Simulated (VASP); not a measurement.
# Si3Ge3N8 (P-6) in VASP: a series of runs

Runs on Si3Ge3N8. Level: PBE. Tasks: single point.

All numbers are computed with VASP 6.6.1; they aren't measurements. Logs are shortened: lines on timing, memory, paths and dates and some standing lists are left out, and cuts for length are marked.

## 1. The cell of the first run

Symmetry: P-6, No. 174, hexagonal system. The conventional cell has a = 7.821 Å, b = 7.821 Å, c = 2.990 Å, α = 90.00°, β = 90.00°, γ = 120.00°. Within 2.3 Å of Si (site symmetry m) lie 4 N at 1.73 to 1.75 Å. Within 2.4 Å of Ge (site symmetry m) lie 4 N at 1.82 to 1.85 Å. Within 2.3 Å of N (site symmetry -6) lie 3 Si at 1.73 Å. N (site symmetry -6) has 3 Ge at 1.83 Å within 2.4 Å. Within 2.3 Å of N (site symmetry m) lie 1 Si at 1.73 Å and 2 Ge at 1.82 Å. Within 2.3 Å of N (site symmetry m) lie 2 Si at 1.75 Å and 1 Ge at 1.85 Å.

## 2. Single point, PBE

Contents of INCAR:

```
SYSTEM = Si3Ge3N8
PREC = Accurate
ENCUT = 520
EDIFF = 1E-6
ISMEAR = -1
SIGMA = 0.02
LREAL = .FALSE.
LASPH = .TRUE.
NELM = 60
ALGO = Normal
ISIF = 2
LWAVE = .FALSE.
LCHARG = .FALSE.
GGA = PE
NBANDS = 60
```

Contents of KPOINTS:

```
regular mesh
0
G
  6 6 8
  0 0 0
```

Contents of POSCAR:

```
Si3Ge3N8
1.0
    7.8205151073      0.0000000000      0.0000000000
   -3.9102575537      6.7727647536      0.0000000000
    0.0000000000      0.0000000000      2.9901689729
Si Ge N
3 3 8
Direct
    0.2374192009      0.8242866312      0.5000000000
    0.1757133688      0.4131325696      0.5000000000
    0.5868674304      0.7625807991      0.5000000000
    0.3990891632      0.2285502117      0.0000000000
    0.8294610485      0.6009108368      0.0000000000
    0.7714497883      0.1705389515      0.0000000000
    0.3333333333      0.6666666667      0.5000000000
    0.6666666667      0.3333333333      0.0000000000
    0.9823508489      0.6847233212      0.5000000000
    0.3045479022      0.9593775485      0.0000000000
    0.6548296463      0.6954520978      0.0000000000
    0.3152766788      0.2976275277      0.5000000000
    0.0406224515      0.3451703537      0.0000000000
    0.7023724723      0.0176491511      0.5000000000
```

Potentials or basis: VASP PAW PBE potentials, release 64 (Si, Ge_d, N).

The run is started by

```bash
$ cat potpaw_PBE.64/Si/POTCAR potpaw_PBE.64/Ge_d/POTCAR potpaw_PBE.64/N/POTCAR > POTCAR
$ mpirun -np 1 vasp_std > vasp.out
```

OUTCAR:

```text
SYSTEM = Si3Ge3N8
   PREC = Accurate
   ENCUT = 520
   EDIFF = 1E-6
   ISMEAR = -1
   LREAL = .FALSE.
   LASPH = .TRUE.
   NELM = 60
   ISIF = 2
   GGA = PE

 ion  position               nearest neighbor table
   1  0.237  0.824  0.500-   9 1.73   7 1.73  10 1.75  10 1.75   3 3.00   2 3.00
   2  0.176  0.413  0.500-  12 1.73   7 1.73  13 1.75  13 1.75   3 3.00   1 3.00
   3  0.587  0.763  0.500-  14 1.73   7 1.73  11 1.75  11 1.75   2 3.00   1 3.00
   4  0.399  0.229  0.000-  12 1.82  12 1.82   8 1.83  10 1.85
   5  0.829  0.601  0.000-   9 1.82   9 1.82   8 1.83  11 1.85
   6  0.771  0.171  0.000-  14 1.82  14 1.82   8 1.83  13 1.85
   7  0.333  0.667  0.500-   1 1.73   2 1.73   3 1.73
   8  0.667  0.333  0.000-   6 1.83   5 1.83   4 1.83
   9  0.982  0.685  0.500-   1 1.73   5 1.82   5 1.82
  10  0.305  0.959  0.000-   1 1.75   1 1.75   4 1.85
  11  0.655  0.695  0.000-   3 1.75   3 1.75   5 1.85
  12  0.315  0.298  0.500-   2 1.73   4 1.82   4 1.82
  13  0.041  0.345  0.000-   2 1.75   2 1.75   6 1.85
  14  0.702  0.018  0.500-   3 1.73   6 1.82   6 1.82

  LATTYP: Found a hexagonal cell.
 ALAT       =     7.8205151073
 C/A-ratio  =     0.3823493634

  Lattice vectors:

 A1 = (   7.8205151073,   0.0000000000,   0.0000000000)
 A2 = (  -3.9102575537,   6.7727647536,   0.0000000000)
 A3 = (   0.0000000000,   0.0000000000,   2.9901689729)

Analysis of symmetry for initial positions (statically):
=====================================================================
 Subroutine PRICEL returns:
 Original cell was already a primitive cell.

 Routine SETGRP: Setting up the symmetry group for a
 hexagonal supercell.

 Subroutine GETGRP returns: Found  6 space group operations
 (whereof  6 operations were pure point group operations)
 out of a pool of 24 trial point group operations.

The static configuration has the point symmetry C_3h.

Analysis of symmetry for dynamics (positions and initial velocities):
=====================================================================
 Subroutine PRICEL returns:
 Original cell was already a primitive cell.

 Routine SETGRP: Setting up the symmetry group for a
 hexagonal supercell.

 Subroutine GETGRP returns: Found  6 space group operations
 (whereof  6 operations were pure point group operations)
 out of a pool of 24 trial point group operations.

The dynamic configuration has the point symmetry C_3h.

 Subroutine INISYM returns: Found  6 space group operations
 (whereof  6 operations are pure point group operations),
 and found     1 'primitive' translations

----------------------------------------------------------------------------------------

                                     Primitive cell

  volume of cell :     158.3788

  direct lattice vectors                    reciprocal lattice vectors
     7.820515107  0.000000000  0.000000000     0.127868815  0.073825095  0.000000000
    -3.910257554  6.772764754  0.000000000     0.000000000  0.147650190  0.000000000
     0.000000000  0.000000000  2.990168973     0.000000000  0.000000000  0.334429261

  length of vectors
     7.820515107  7.820515107  2.990168973     0.147650190  0.147650190  0.334429261

  position of ions in fractional coordinates (direct lattice)
     0.237419201  0.824286631  0.500000000
     0.175713369  0.413132570  0.500000000
     0.586867430  0.762580799  0.500000000
     0.399089163  0.228550212  0.000000000
     0.829461049  0.600910837  0.000000000
     0.771449788  0.170538951  0.000000000
     0.333333333  0.666666667  0.500000000
     0.666666667  0.333333333  0.000000000
     0.982350849  0.684723321  0.500000000
     0.304547902  0.959377549  0.000000000
     0.654829646  0.695452098  0.000000000
     0.315276679  0.297627528  0.500000000
     0.040622451  0.345170354  0.000000000
     0.702372472  0.017649151  0.500000000

  ion indices of the primitive-cell ions
   primitive index   ion index
                 1           1
                 2           2
                 3           3
                 4           4
                 5           5
                 6           6
                 7           7
                 8           8
                 9           9
                10          10
                11          11
                12          12
                13          13
                14          14

----------------------------------------------------------------------------------------

 KPOINTS: regular mesh

Automatic generation of k-mesh.
 Grid dimensions read from file:
 generate k-points for:    6    6    8

 Generating k-lattice:

  Cartesian coordinates                     Fractional coordinates (reciprocal lattice)
     0.021311469  0.012304182  0.000000000     0.166666667  0.000000000  0.000000000
     0.000000000  0.024608365  0.000000000     0.000000000  0.166666667  0.000000000
     0.000000000  0.000000000  0.041803658     0.000000000  0.000000000  0.125000000

  Length of vectors
     0.024608365  0.024608365  0.041803658

  Shift w.r.t. Gamma in fractional coordinates (k-lattice)
     0.000000000  0.000000000  0.000000000

 Subroutine IBZKPT returns following result:
 ===========================================

 Found     40 irreducible k-points:

 Following reciprocal coordinates:
            Coordinates               Weight
  0.000000  0.000000  0.000000      1.000000
  0.166667  0.000000  0.000000      6.000000
  0.333333 -0.000000  0.000000      6.000000
  0.500000 -0.000000  0.000000      3.000000
  0.166667  0.166667  0.000000      6.000000
  0.333333  0.166667  0.000000      6.000000
[... 16 lines left out ...]
 -0.333333  0.500000 -0.250000     12.000000
  0.333333  0.333333  0.250000      4.000000
 [... further k-points ...]
   k-points           NKPTS =     40   k-points in BZ     NKDIM =     40   number of bands    NBANDS=     60
   number of dos      NEDOS =    301   number of ions     NIONS =     14
   total plane-waves  NPLWV =  86400
   dimension x,y,z NGX =    60 NGY =   60 NGZ =   24
   dimension x,y,z NGXF=   120 NGYF=  120 NGZF=   48
   ions per type =               3   3   8
   NGX,Y,Z   is equivalent  to a cutoff of  12.75, 12.75, 13.34 a.u.
   NGXF,Y,Z  is equivalent  to a cutoff of  25.51, 25.51, 26.69 a.u.
 SYSTEM =  Si3Ge3N8
   PREC   = accura    normal or accurate (medium, high low for compatibility)
   ISTART =      0    job   : 0-new  1-cont  2-samecut
   ICHARG =      2    charge: 1-file 2-atom 10-const
   ISPIN  =      1    spin polarized calculation?
   LNONCOLLINEAR =      F non collinear calculations
   LSORBIT =      F    spin-orbit coupling
   LASPH  =      T    aspherical Exc in radial PAW
   ENCUT  =  520.0 eV  38.22 Ry    6.18 a.u.  14.54 14.54  5.56*2*pi/ulx,y,z
   NELM   =     60;   NELMIN=  2; NELMDL= -5     # of ELM steps
   EDIFF  = 0.1E-05   stopping-criterion for ELM
   LREAL  =      F    real-space projection
   EDIFFG = 0.1E-04   stopping-criterion for IOM
   NSW    =      0    number of steps for IOM
   IBRION =     -1    ionic relax: 0-MD 1-quasi-New 2-CG
   NFREE  =      0    steps in history (QN), initial steepest desc. (CG)
   ISIF   =      2    stress and relaxation
   ISYM   =      2    0-nonsym 1-usesym 2-fastsym
   POTIM  = 0.5000    time-step for ionic-motion
   TEBEG  =    0.0;   TEEND  =   0.0 temperature during run
   PSTRESS=    0.0 pullay stress
   NELECT =      94.0000    total number of electrons
   NUPDOWN=      -1.0000    fix difference up-down
   EMIN   =  10.00;   EMAX   =-10.00  energy-range for DOS
   EFERMI =   0.00;   METHOD = LEGACY
   ISMEAR =    -1;   SIGMA  =   0.02  broadening in eV -4-tet -1-fermi 0-gaus
   EFERMI_NEDOS =   21; number of points for ismear=-14 and -15
   IALGO  =     38    algorithm
   IMIX   =      4    mixing-type and parameters
     AMIX     =   0.40;   BMIX     =  1.00
     AMIX_MAG =   1.60;   BMIX_MAG =  1.00
  volume/ion in A,a.u.               =      11.31        76.34
  Fermi-wavevector in a.u.,A,eV,Ry     =   1.375789  2.599864 25.753035  1.892795
  Thomas-Fermi vector in A             =   2.501093
   LORBIT       =      0    0 simple, 1 ext, 2 COOP (PROOUT), +10 PAW based schemes
   GGA     = PE    functional components
   LHFCALC =     F    Hartree Fock is set to
   AEXX    =    0.0000 exact exchange contribution
   IVDW    =     0    specifies the selected vdW correction
   LEPSILON=     F    determine dielectric tensor
   LRPA    =     F    only Hartree local field effects (RPA)
 non-spin polarized calculation
  energy-cutoff  :      520.00
  volume of cell :      158.38
 maximum number of plane-waves:      4325
 NGX is ok and might be reduce to    60
   NGX = 29   NGY = 29   NGZ = 11

 number of electron      94.0000004 magnetization

 Free energy of the ion-electron system (eV)
  ---------------------------------------------------
  ext. energy  EPLUGINS =         0.00000000
  ---------------------------------------------------
  free energy    TOTEN  =      -104.18817863 eV

  energy without entropy =     -104.18817863  energy(sigma->0) =     -104.18817863

 E-fermi :   6.4822     XC(G=0): -10.8706

 val. band max:        5.9545773821   @ k =   0.3333   0.3333   0.0000
 cond. band min:       9.2394797502   @ k =   0.0000   0.0000   0.0000
 fundamental gap:      3.2849023681
 Fermi energy:         6.4822165452

 k-point     1 :       0.0000    0.0000    0.0000
  band No.  band energies     occupation
      1     -18.5698      2.00000
      2     -18.5433      2.00000
      3     -18.5433      2.00000
      4     -18.4866      2.00000
      5     -18.4104      2.00000
      6     -18.4092      2.00000
[... 51 lines left out ...]
     58      14.2093      0.00000
     59      15.0106      0.00000

 k-point     2 :       0.1667    0.0000    0.0000
  band No.  band energies     occupation
      1     -18.5699      2.00000
      2     -18.5433      2.00000
      3     -18.5431      2.00000
      4     -18.4868      2.00000
      5     -18.4105      2.00000
      6     -18.4092      2.00000
[... 51 lines left out ...]
     58      14.0589      0.00000
     59      14.7999      0.00000

 k-point     3 :       0.3333   -0.0000    0.0000
  band No.  band energies     occupation
      1     -18.5700      2.00000
      2     -18.5433      2.00000
      3     -18.5425      2.00000
      4     -18.4873      2.00000
      5     -18.4105      2.00000
      6     -18.4092      2.00000
[... 1238 lines left out ...]
      5     -18.4319      2.00000
      6     -18.4317      2.00000
[... 51 lines left out ...]
     58      13.6801      0.00000
     59      13.8398      0.00000

 k-point    24 :       0.3333    0.3333    0.2500
  band No.  band energies     occupation
      1     -18.5228      2.00000
      2     -18.5036      2.00000
      3     -18.5024      2.00000
      4     -18.4818      2.00000
      5     -18.4318      2.00000
      6     -18.4317      2.00000
[... 51 lines left out ...]
     58      13.7024      0.00000
     59      13.9395      0.00000

 [... further k-points ...]

 [bands above 59 left out]

------------------------ aborting loop because EDIFF is reached ----------------------------------------

  FORCE on cell =-STRESS in cart. coord.  units (eV):
  Direction    XX          YY          ZZ          XY          YZ          ZX
  --------------------------------------------------------------------------------------
  -------------------------------------------------------------------------------------
  Total        5.4257639      5.4257639      5.7331757     -0.0000000     -0.0000000      0.0000000
  in kB       54.8876192     54.8876192     57.9974307     -0.0000004     -0.0000000      0.0000000
  external PRESSURE =      55.9242230 kB  Pullay stress =       0.0000000 kB

 VOLUME and BASIS-vectors are now :
 -----------------------------------------------------------------------------
  energy-cutoff  :      520.00
  volume of cell :      158.38
      direct lattice vectors                 reciprocal lattice vectors
     7.820515107  0.000000000  0.000000000     0.127868815  0.073825095  0.000000000
    -3.910257554  6.772764754  0.000000000     0.000000000  0.147650190  0.000000000
     0.000000000  0.000000000  2.990168973     0.000000000  0.000000000  0.334429261

 POSITION                                       TOTAL-FORCE (eV/Angst)
 -----------------------------------------------------------------------------------
     -1.36643      5.58270      1.49508         0.021907      0.041026     -0.000000
     -0.24129      2.79805      1.49508        -0.046483     -0.001541     -0.000000
      1.60772      5.16478      1.49508         0.024576     -0.039485     -0.000000
      2.22739      1.54792      0.00000        -0.034594      0.033752     -0.000000
      4.13710      4.06983      0.00000         0.046527      0.013084     -0.000000
      5.36628      1.15502      0.00000        -0.011933     -0.046835     -0.000000
     -0.00000      4.51518      1.49508         0.000000     -0.000000     -0.000000
      3.91026      2.25759      0.00000         0.000000     -0.000000     -0.000000
      5.00505      4.63747      1.49508         0.090119      0.091061     -0.000000
     -1.36969      6.49764      0.00000         0.027325     -0.052289     -0.000000
      2.40171      4.71013      0.00000        -0.058947      0.002480     -0.000000
      1.30183      2.01576      1.49508        -0.123920      0.032514     -0.000000
     -1.03202      2.33776      0.00000         0.031621      0.049809      0.000000
      5.42390      0.11953      1.49508         0.033802     -0.123576     -0.000000
 -----------------------------------------------------------------------------------
    total drift:                                0.000001     -0.000003     -0.000001

  FREE ENERGIE OF THE ION-ELECTRON SYSTEM (eV)
  ---------------------------------------------------
  free  energy   TOTEN  =      -104.1881786258 eV

  energy  without entropy=     -104.1881786258  energy(sigma->0) =     -104.18817863
```

It took 7.7 min on 1 thread of Intel Xeon Platinum 8488C (Sapphire Rapids), shared host; peak memory 0.45 GiB.

Results:

```yaml
Free_energy: -104.1882 eV
Pressure: 5.6 GPa
Largest_force: 0.128 eV/Å
Band_gap_on_the_k_mesh: 3.28 eV
```

Forces in eV/Å, atoms in the order of the input:
```
Si   0.022  0.041  0.000
Si  -0.046 -0.002  0.000
Si   0.025 -0.039  0.000
Ge  -0.035  0.034  0.000
Ge   0.047  0.013  0.000
Ge  -0.012 -0.047  0.000
N    0.000  0.000  0.000
N    0.000  0.000  0.000
N    0.090  0.091  0.000
N    0.027 -0.052  0.000
N   -0.059  0.002  0.000
N   -0.124  0.033  0.000
N    0.032  0.050  0.000
N    0.034 -0.124  0.000
```

Caveat: the cell stands under pressure.

## 3. Single point, PBE

This run uses another cell than the first one, of 11.62 Å³/atom.

Contents of INCAR:

```
SYSTEM = Si3Ge3N8
ALGO     = Normal         ! electronic algorithm
EDIFF    = 1E-6           ! SCF threshold, eV
ENCUT    = 520            ! plane-wave cutoff, eV
GGA      = PE             ! functional
ISIF     = 2              ! what is computed and relaxed
ISMEAR   = -1             ! smearing method
LASPH    = .True.         ! aspherical terms in the spheres
LCHARG   = .False.        ! write CHGCAR
LREAL    = .False.        ! projectors in reciprocal space
LWAVE    = .False.        ! write WAVECAR
NBANDS   = 60             ! bands
NELM     = 80             ! most SCF steps
PREC     = Accurate       ! precision mode
SIGMA    = 0.02           ! smearing width, eV
```

Contents of KPOINTS:

```
k-points
0
Gamma
  6 6 8
  0 0 0
```

Contents of POSCAR:

```
Si3Ge3N8
1.0
    7.8908448911      0.0000000000      0.0000000000
   -3.9454224456      6.8336721330      0.0000000000
    0.0000000000      0.0000000000      3.0169178166
Si Ge N
3 3 8
Direct
    0.2380779396      0.8245856681      0.5000000000
    0.1754143319      0.4134922715      0.5000000000
    0.5865077285      0.7619220604      0.5000000000
    0.3987189639      0.2288073968      0.0000000000
    0.8300884329      0.6012810361      0.0000000000
    0.7711926032      0.1699115671      0.0000000000
    0.3333333333      0.6666666667      0.5000000000
    0.6666666667      0.3333333333      0.0000000000
    0.9833322266      0.6861892674      0.5000000000
    0.3051087372      0.9591930306      0.0000000000
    0.6540842934      0.6948912628      0.0000000000
    0.3138107326      0.2971429591      0.5000000000
    0.0408069694      0.3459157066      0.0000000000
    0.7028570409      0.0166677734      0.5000000000
```

Potentials or basis: VASP PAW PBE potentials, release 64 (Si, Ge_d, N).

The run is started by

```bash
$ cat potpaw_PBE.64/Si/POTCAR potpaw_PBE.64/Ge_d/POTCAR potpaw_PBE.64/N/POTCAR > POTCAR
$ mpirun -np 1 vasp_std > vasp.out
```

It took 8 min on 1 thread of Intel Xeon Platinum 8488C (Sapphire Rapids), shared host; peak memory 0.46 GiB.

Results (log left out):

| Quantity | Value |
| --- | --- |
| Free energy | -104.2611 eV |
| Pressure | -0.4 GPa |
| Largest force | 0.028 eV/Å |
| Band gap on the k mesh | 2.98 eV |

Forces on the atoms (eV/Å):
```
Si  -0.002 -0.005  0.000
Si   0.005  0.001  0.000
Si  -0.003  0.004  0.000
Ge  -0.001  0.008  0.000
Ge   0.007 -0.003  0.000
Ge  -0.006 -0.005  0.000
N    0.000  0.000  0.000
N    0.000  0.000  0.000
N   -0.023 -0.015  0.000
N   -0.006  0.014  0.000
N    0.015 -0.001  0.000
N    0.025 -0.012  0.000
N   -0.009 -0.012  0.000
N   -0.002  0.028  0.000
```

Stress tensor (GPa, compression positive):
```
-0.40  0.00  0.00
 0.00 -0.40  0.00
 0.00  0.00 -0.49
```

Levels at points of the mesh, in eV from the valence-band top:
| k point | band 45 | band 46 | band 47 | band 48 | band 49 | band 50 |
| --- | --- | --- | --- | --- | --- | --- |
| (0.00, 0.00, 0.00) | -0.50 | -0.47 | 0.00 | 2.98 | 4.04 | 4.04 |
| (0.50, 0.00, 0.00) | -0.61 | -0.44 | 0.00 | 3.67 | 4.15 | 4.23 |
| (0.00, 0.00, 0.50) | -1.32 | -1.32 | -1.10 | 4.20 | 4.20 | 4.63 |
| (0.50, 0.00, 0.50) | -1.31 | -1.06 | -0.88 | 3.74 | 4.55 | 4.98 |

A k mesh can miss the band edges.
